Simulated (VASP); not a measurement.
# SnBr3 (P6/mmm) in VASP: a series of runs, part 2 of 2

VASP 6.6.1.

**3. Single point, PBE**

This run uses another cell than the first one.

Input file INCAR:

```
SYSTEM = SnBr3
PREC = Accurate
ENCUT = 500
EDIFF = 1E-6
ISMEAR = 0
SIGMA = 0.2
LREAL = .False.
LASPH = .True.
NELM = 120
ALGO = Normal
ISIF = 2
LWAVE = .False.
LCHARG = .False.
GGA = PE
NBANDS = 26
GGA_COMPAT = .False.
```

Input file KPOINTS:

```
Automatic mesh
0
Gamma
  4 4 4
  0 0 0
```

Input file POSCAR:

```
SnBr3
1.0
    6.2853788516      0.0000000000      0.0000000000
   -3.1426894258      5.4432977579      0.0000000000
    0.0000000000      0.0000000000      5.7831207553
Sn Br
1 3
Direct
    0.0000000000      0.0000000000      0.5000000000
    0.5000000000      0.0000000000      0.5000000000
    0.0000000000      0.5000000000      0.5000000000
    0.5000000000      0.5000000000      0.5000000000
```

Potentials or basis: VASP PAW PBE potentials, release 64 (Sn_d, Br).

Run with:

```console
$ cat potpaw_PBE.64/Sn_d/POTCAR potpaw_PBE.64/Br/POTCAR > POTCAR
$ mpirun -np 1 vasp_std > vasp.out
```

OUTCAR:

```text
SYSTEM = SnBr3
   PREC = Accurate
   ENCUT = 500
   EDIFF = 1E-6
   ISMEAR = 0
   LREAL = .False.
   LASPH = .True.
   NELM = 120
   ISIF = 2
   GGA = PE

 ion  position               nearest neighbor table
   1  0.000  0.000  0.500-   2 3.14   2 3.14   4 3.14   3 3.14   3 3.14   4 3.14
   2  0.500  0.000  0.500-   1 3.14   1 3.14
   3  0.000  0.500  0.500-   1 3.14   1 3.14
   4  0.500  0.500  0.500-   1 3.14   1 3.14

  LATTYP: Found a hexagonal cell.
 ALAT       =     6.2853788516
 C/A-ratio  =     0.9200910386

  Lattice vectors:

 A1 = (   6.2853788516,   0.0000000000,   0.0000000000)
 A2 = (  -3.1426894258,   5.4432977579,   0.0000000000)
 A3 = (   0.0000000000,   0.0000000000,   5.7831207553)

Analysis of symmetry for initial positions (statically):
=====================================================================
 Subroutine PRICEL returns:
 Original cell was already a primitive cell.

 Routine SETGRP: Setting up the symmetry group for a
 hexagonal supercell.

 Subroutine GETGRP returns: Found 24 space group operations
 (whereof 24 operations were pure point group operations)
 out of a pool of 24 trial point group operations.

[... 155 lines left out ...]

 val. band max:       -0.4872610264   @ k =   0.2500   0.2500   0.5000
 cond. band min:       0.0039775907   @ k =   0.2500   0.0000   0.0000
 fundamental gap:      0.4912386171
 Fermi energy:        -0.0766191036

 k-point     1 :       0.0000    0.0000    0.0000
  band No.  band energies     occupation
      1     -22.8665      2.00000
      2     -22.8211      2.00000
      3     -22.8211      2.00000
      4     -22.7025      2.00000
      5     -22.7025      2.00000
      6     -15.3280      2.00000
[... 337 lines left out ...]
     25       7.2956      0.00000
     26       7.9479      0.00000

------------------------ aborting loop because EDIFF is reached ----------------------------------------

  FORCE on cell =-STRESS in cart. coord.  units (eV):
  Direction    XX          YY          ZZ          XY          YZ          ZX
  --------------------------------------------------------------------------------------
  -------------------------------------------------------------------------------------
  Total        0.4883302      0.4883302      0.0820599      0.0000000      0.0000000      0.0000000
  in kB        3.9542886      3.9542886      0.6644861      0.0000000      0.0000000      0.0000000
  external PRESSURE =       2.8576877 kB  Pullay stress =       0.0000000 kB

 VOLUME and BASIS-vectors are now :
 -----------------------------------------------------------------------------
  energy-cutoff  :      500.00
  volume of cell :      197.86
      direct lattice vectors                 reciprocal lattice vectors
     6.285378852  0.000000000  0.000000000     0.159099399  0.091856081  0.000000000
    -3.142689426  5.443297758  0.000000000     0.000000000  0.183712162  0.000000000
     0.000000000  0.000000000  5.783120755     0.000000000  0.000000000  0.172917019

 POSITION                                       TOTAL-FORCE (eV/Angst)
 -----------------------------------------------------------------------------------
      0.00000      0.00000      2.89156        -0.000000      0.000000      0.000000
      3.14269      0.00000      2.89156        -0.000000      0.000000      0.000000
     -1.57134      2.72165      2.89156         0.000000      0.000000      0.000000
      1.57134      2.72165      2.89156         0.000000      0.000000      0.000000
 -----------------------------------------------------------------------------------
    total drift:                                0.000000     -0.000000     -0.000000

  FREE ENERGIE OF THE ION-ELECTRON SYSTEM (eV)
  ---------------------------------------------------
  free  energy   TOTEN  =        -8.8780889619 eV

  energy  without entropy=       -8.8071073370  energy(sigma->0) =       -8.84259815
```

Run time: 98 s. Hardware: 1 thread of Intel Xeon 8481C, shared host; peak memory 0.31 GiB.

Results:

```
Free energy            : -8.8781 eV
Pressure               : 0.3 GPa
Band gap on the k mesh : zero (an odd number of electrons rules out a gap without spin polarisation)
```

Stress tensor (GPa, compression positive):
```
0.40 0.00 0.00
0.00 0.40 0.00
0.00 0.00 0.07
```

Caveat: spin-orbit coupling is left out, which moves the levels of the heavy elements; an odd number of electrons without spin polarisation forces a metal; a magnetic or distorted state may lie lower.

**4. Single point, PBE**

Input file INCAR:

```
  ALGO = Normal
  EDIFF = 1E-6
  ENCUT = 500
  GGA = PE
  GGA_COMPAT = False
  ISIF = 2
  ISMEAR = 0
  LASPH = True
  LCHARG = False
  LREAL = False
  LWAVE = False
  NBANDS = 45
  NELM = 120
  PREC = Accurate
  SIGMA = 0.2
```

Input file KPOINTS:

```
k-points
0
Gamma
  3 3 2
```

Input file POSCAR:

```
SnBr3
1.0
    6.2394729576      0.0000000000      0.0000000000
   -3.1197364788      5.4035420875      0.0000000000
    0.0000000000      0.0000000000      7.3527854319
Sn Br
2 6
Direct
    0.0000000000      0.0000000000      0.7536463470
    0.0000000000      0.0000000000      0.2463536530
    0.5000000000      0.0000000000      0.2504357780
    0.0000000000      0.5000000000      0.2504357780
    0.5000000000      0.5000000000      0.2504357780
    0.0000000000      0.5000000000      0.7495642220
    0.5000000000      0.0000000000      0.7495642220
    0.5000000000      0.5000000000      0.7495642220
```

Run with:

```console
$ cat potpaw_PBE.64/Sn_d/POTCAR potpaw_PBE.64/Br/POTCAR > POTCAR
$ mpirun -np 1 vasp_std > vasp.out
```

It took 99 s on 1 thread of Intel Xeon (Emerald Rapids), shared host; peak memory 0.35 GiB.

Results (log left out):

```yaml
Free_energy: -18.2062 eV
Pressure: 0.2 GPa
Largest_force: 0.033 eV/Å
Band_gap_on_the_k_mesh: zero (bands 35 and 36 overlap by 0.88 eV)
```

Forces in eV/Å, atoms in the order of the input:
```
Sn   0.000  0.000 -0.033
Sn   0.000  0.000  0.033
Br   0.000  0.000 -0.008
Br   0.000  0.000 -0.008
Br   0.000  0.000 -0.008
Br   0.000  0.000  0.008
Br   0.000  0.000  0.008
Br   0.000  0.000  0.008
```

Stress tensor (GPa, compression positive):
```
-0.06  0.00  0.00
 0.00 -0.06  0.00
 0.00  0.00  0.72
```

Levels at points of the mesh, in eV from the Fermi level:
```
           k point  band 30  band 31  band 32  band 33  band 34  band 35  band 36  band 37  band 38  band 39
(0.00, 0.00, 0.00)    -0.68    -0.58    -0.58    -0.39     0.15     0.15     0.34     0.34     4.26     4.26
(0.00, 0.00, 0.50)    -1.52    -0.77    -0.77     0.24     0.24     0.24     0.24     1.44     1.65     4.43
```

Caveat: the k points lie up to 0.43 Å⁻¹ apart, too coarse for converged energies and pressures of a metal; spin-orbit coupling is left out, which moves the levels of the heavy elements.

**5. Single point, PBE**

This run uses another cell than the first one, of 33.97 Å³/atom.

Input file INCAR:

```
SYSTEM = SnBr3
PREC = Accurate
ENCUT = 500
EDIFF = 1E-6
ISMEAR = 0
SIGMA = 0.2
LREAL = .FALSE.
LASPH = .TRUE.
NELM = 120
ALGO = Normal
ISIF = 2
LWAVE = .FALSE.
LCHARG = .TRUE.
GGA = PE
LELF = .TRUE.
LVHAR = .TRUE.
NBANDS = 26
GGA_COMPAT = .FALSE.
```

Input file KPOINTS:

```
Automatic mesh
0
G
  6 6 3
  0 0 0
```

Input file POSCAR:

```
SnBr3
1.0
    3.8289361213      0.0000000000      0.0000000000
   -1.9144680606      3.3159559505      0.0000000000
    0.0000000000      0.0000000000     10.7016083078
Sn Br
1 3
Direct
    0.0000000000      0.0000000000      0.5000000000
    0.0000000000      0.0000000000      0.2473403417
    0.0000000000      0.0000000000      0.7526596583
    0.0000000000      0.0000000000      0.0000000000
```

Run with:

```console
$ cat potpaw_PBE.64/Sn_d/POTCAR potpaw_PBE.64/Br/POTCAR > POTCAR
$ mpirun -np 1 vasp_std > vasp.out
```

It took 70 s on 1 thread of Intel Xeon 8481C, shared host; peak memory 0.24 GiB.

The run converged. Its results:

```yaml
Free_energy: -8.7963 eV
Pressure: -0.1 GPa
Largest_force: 0.012 eV/Å
Band_gap_on_the_k_mesh: zero (an odd number of electrons rules out a gap without spin polarisation)
```

Forces in eV/Å, atoms in the order of the input:
```
Sn   0.000  0.000  0.000
Br   0.000  0.000  0.012
Br   0.000  0.000 -0.012
Br   0.000  0.000  0.000
```

Stress tensor (GPa, compression positive):
```
-0.02  0.00  0.00
 0.00 -0.02  0.00
 0.00  0.00 -0.11
```

Levels at points of the mesh, in eV from the Fermi level:
```
           k point  band 15  band 16  band 17  band 18  band 19  band 20
(0.00, 0.00, 0.00)    -0.72    -0.50     0.06     0.06     4.69     4.80
(0.50, 0.00, 0.00)    -1.20    -0.68    -0.67    -0.40     0.08     3.14
```

Caveat: spin-orbit coupling is left out, which moves the levels of the heavy elements; an odd number of electrons without spin polarisation forces a metal; a magnetic or distorted state may lie lower.

**6. Overview**

```tsv
cell	k mesh	gap on the mesh (eV)	pressure (GPa)	largest force (eV/Å)
a = 6.273, b = 6.273, c = 4.730 Å, angles 90.0, 90.0, 120.0°, 4 atoms, atomic positions A	4 × 4 × 4	none	0.1	-
a = 6.285, b = 6.285, c = 5.783 Å, angles 90.0, 90.0, 120.0°, 4 atoms, atomic positions A	4 × 4 × 4	none	0.3	-
a = 6.239, b = 6.239, c = 7.353 Å, angles 90.0, 90.0, 120.0°, 8 atoms, atomic positions B	3 × 3 × 2	none	0.2	0.03
a = 3.829, b = 3.829, c = 10.702 Å, angles 90.0, 90.0, 120.0°, 4 atoms, atomic positions C	6 × 6 × 3	none	-0.1	0.01
```

Alike in all rows: task single point; level PBE; potentials or basis VASP PAW PBE potentials, release 64 (Sn_d, Br); no spin polarisation; cutoff (eV) 500; smearing gaussian 0.2 eV.

Caveats: some runs use coarse meshes; spin-orbit coupling is left out, which moves the levels of the heavy elements; an odd number of electrons without spin polarisation forces a metal (at least some runs); a magnetic or distorted state may lie lower (at least some runs).

Total energies depend on the potentials used, so only differences within one code and one set of settings carry meaning.

The gap in the log of VASP goes by the Fermi energy; the results here count the filled bands.